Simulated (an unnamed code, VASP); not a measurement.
**One calculation of TaO2, two programs**

The input INCAR:

```
ALGO = Normal
DIPOL = 0.5 0.5 0.500
EDIFF = 1E-6
ENCUT = 520
GGA = PE
GGA_COMPAT = F
IDIPOL = 3
ISIF = 2
ISMEAR = 0
IVDW = 12
LASPH = T
LCHARG = F
LDIPOL = T
LREAL = F
LWAVE = F
NBANDS = 18
NELM = 120
NELMDL = -8
PREC = Accurate
SIGMA = 0.1
```

Contents of KPOINTS:

```
k-points
0
Gamma
  18 18 1
```

Contents of POSCAR:

```
TaO2
1.0
    3.0250000000      0.0000000000      0.0000000000
   -1.5125000000      2.6197268464      0.0000000000
    0.0000000000      0.0000000000     32.0000000000
Ta O
1 2
Direct
    0.0000000000      0.0000000000      0.5000000000
    0.3333333333      0.6666666667      0.5340781250
    0.3333333333      0.6666666667      0.4659218750
```

Input for the unnamed code:

```yaml
crystal:
  lattice:
    - [3.025, 0.0, 0.0]
    - [-1.5125, 2.6197268464, 0.0]
    - [0.0, 0.0, 32.0]
  atoms:
    - { symbol: Ta, position: [0.0, 0.0, 0.5] }
    - { symbol: O, position: [0.3333333333, 0.6666666667, 0.534078125] }
    - { symbol: O, position: [0.3333333333, 0.6666666667, 0.465921875] }
  periodic: [true, true, false]
basis:
  ecutwfc: 420
kpoints:
  mp_grid: { grid: [18, 18, 1] }
hamiltonian:
  xc: pbe
  pseudopotentials: { kind: paw, paw: { folder: soft_1 } }
  dispersion: d3bj
scf:
  occupations: { method: gaussian, width: 0.1 }
output:
  forces: true
  stress: true
  eigenvalues: true
```

Alike in both runs: task single point; functional PBE; dispersion D3(BJ); k mesh 18 × 18 × 1; occupations gaussian, width 0.1 eV; no spin polarisation.

```csv
,VASP,unnamed code
version,VASP 6.6.1,unnamed code
potentials or method,"VASP PAW PBE potentials, release 64 (Ta_pv, O), cutoff 520 eV","scalar-relativistic, plane waves, PAW"
valence electrons in the cell,23,25
```

The unnamed code gave:

| Quantity | Value |
| --- | --- |
| gap on the k mesh at the Fermi level (eV) | none |
| rms of the force components (eV/Å) | 1.213 |

Task: What did VASP give for the same quantities?

Result: gap on the k mesh at the Fermi level (eV): none; rms of the force components (eV/Å): 1.256.

Atom by atom the forces differ by 0.043 eV/Å (rms over components). A gap of «none» marks a metal or a gap that the smearing closes. VASP's potentials hold 23 valence electrons a cell and the unnamed code's 25, so a difference there can come from the potentials and not from the codes.

Neither program's run includes spin-orbit coupling.

Cost of the runs:

|  | unnamed code | VASP |
| --- | --- | --- |
| wall time | 14 s | not given |
| run on | 1 thread | 1 core |
| processor | Arm Neoverse V2 | Intel Xeon 8259CL |
| launch command | `dft run input.yaml --threads 1 --pin off --max-ram 3072MiB --backend cpu --events-out ev --progress --plain --runs-dir out` | `mpirun -np 1 vasp_std > vasp.out` |

Each run was timed once on a shared host, so it is rough. A time includes anything else that the run computed. The unnamed code was a development build. These times show the scale of the cost.
